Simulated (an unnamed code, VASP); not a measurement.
**SnSe2 in VASP and in the unnamed code**

INCAR

```
ALGO     = Normal         # electronic algorithm
EDIFF    = 1E-6           # SCF threshold, eV
ENCUT    = 500            # plane-wave cutoff, eV
GGA      = PE             # functional
GGA_COMPAT= F            
ISIF     = 2              # what is computed and relaxed
ISMEAR   = 0              # smearing method
IVDW     = 12             # dispersion correction
LASPH    = T              # aspherical terms in the spheres
LCHARG   = T              # write CHGCAR
LELF     = T              # ELF
LREAL    = F              # projectors in reciprocal space
LVHAR    = T            
LWAVE    = F              # write WAVECAR
NBANDS   = 20             # bands
NELM     = 120            # most SCF steps
PREC     = Accurate       # precision mode
SIGMA    = 0.03           # smearing width, eV
```

The input KPOINTS:

```
k-points
0
Gamma
  12 12 6
```

The input POSCAR:

```
SnSe2
1.0
    3.6480000000      0.0000000000      0.0000000000
   -1.8240000000      3.1592606730      0.0000000000
    0.0000000000      0.0000000000      7.3081000000
Sn Se
1 2
Direct
    0.0000000000      0.0000000000      0.0000000000
    0.3333333333      0.6666666667      0.2651331237
    0.6666666667      0.3333333333      0.7348668763
```

Input for the unnamed code:

```yaml
crystal:
  lattice:
    - [3.648, 0.0, 0.0]
    - [-1.824, 3.159260673, 0.0]
    - [0.0, 0.0, 7.3081]
  atoms:
    - { symbol: Sn, position: [0.0, 0.0, 0.0] }
    - { symbol: Se, position: [0.3333333333, 0.6666666667, 0.2651331237] }
    - { symbol: Se, position: [0.6666666667, 0.3333333333, 0.7348668763] }
basis:
  ecutwfc: 420
kpoints:
  mp_grid: { grid: [12, 12, 6] }
hamiltonian:
  xc: pbe
  dispersion: d3bj
scf:
  occupations: { method: gaussian, width: 0.03 }
output:
  forces: true
  stress: true
  eigenvalues: true
  write_density: true
  write_potential: true
  elf: true
  volumetric_format: npy
```

Alike in both runs: task single point; functional PBE; dispersion D3(BJ); k mesh 12 × 12 × 6; occupations gaussian, width 0.03 eV; no spin polarisation.

```csv
,VASP,unnamed code
version,VASP 6.6.1,unnamed code
potentials or method,"VASP PAW PBE potentials, release 64 (Sn_d, Se)","scalar-relativistic, plane waves, PAW"
plane-wave cutoff (eV),500,420
valence electrons in the cell,26,46
```

VASP gave:

```
gap on the k mesh at the Fermi level (eV)                     : none
pressure (GPa)                                                : -4.1
traceless stress, the component that is largest in VASP (GPa) : -10.72
rms of the force components (eV/Å)                            : 0.795
```

Task: What did the unnamed code give for the same quantities?

Result: gap on the k mesh at the Fermi level (eV): none; pressure (GPa): -4.1; traceless stress, the component that is largest in VASP (GPa): -10.74; rms of the force components (eV/Å): 0.798.

Atom by atom the forces differ by 0.004 eV/Å (rms over components). A gap of «none» marks a metal or a gap that the smearing closes. VASP's potentials hold 26 valence electrons a cell and the unnamed code's 46, so a difference there can come from the potentials and not from the codes.

Time and hardware:

- unnamed code: 7.6 s of wall time on 1 thread of an Intel Xeon 6975P-C (Granite Rapids), started by `dft run input.yaml --threads 1 --pin off --max-ram 2048MiB --backend cpu --events-out ev --progress --plain --runs-dir out`.

Each run was timed once on a shared host, so it is rough. A time includes anything else that the run computed. The unnamed code was a development build. These times show the scale of the cost.
